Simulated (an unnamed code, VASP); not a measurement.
One calculation of Fe, two programs

```xyz
1
Lattice="0.0000 1.9673 1.9910 1.5182 0.0000 1.9910 1.5182 1.9673 0.0000" Properties=species:S:1:pos:R:3 pbc="T T T"
Fe    0.0000    0.0000    0.0000
```

Change from the starting cell: volume scaled by 1.04, PAW files.

Alike in both runs: task electric field gradients; functional PBE; k mesh 16 × 16 × 16; occupations fermi-dirac, width 0.05 eV; collinear spin.

|  | VASP | unnamed code |
| --- | --- | --- |
| version | VASP 6.6.1 | unnamed code |
| potentials or method | VASP PAW PBE potentials, release 64 (Fe) | PAW with the unnamed code's default frozen-core files, scalar-relativistic |
| plane-wave cutoff (eV) | 520 | 420 |
| valence electrons in the cell | 8 | 16 |

```csv
,VASP,unnamed code,unnamed code less VASP
pressure (GPa),-6.5,-6.8,-0.26
"traceless stress, the component that is largest in VASP (GPa)",-4.64,-4.74,-0.103
net moment per atom (μB),2.31,2.28,-0.029
size of the moment on the site where the two differ most (μB),2.31,2.33,+0.019
size of Vzz on the site where it differs most (V/Å²),5.0,5.9,+0.96
```

Site moments also hang on the region over which each program counts them. The functional is the same, so the differences come from potentials, cutoffs and numerics. VASP's potentials hold 8 valence electrons a cell and the unnamed code's 16, so a difference there can come from the potentials and not from the codes.

Run times:

- unnamed code: 23 s of wall time on 1 thread of an Arm Neoverse V1, started by `dft run input.yaml --threads 1 --pin off --max-ram 3072MiB --backend cpu --events-out ev --progress --plain --runs-dir out`.

Each run was timed once on a shared host, so it is rough. A time includes anything else that the run computed. The unnamed code was a development build. These times show the scale of the cost.
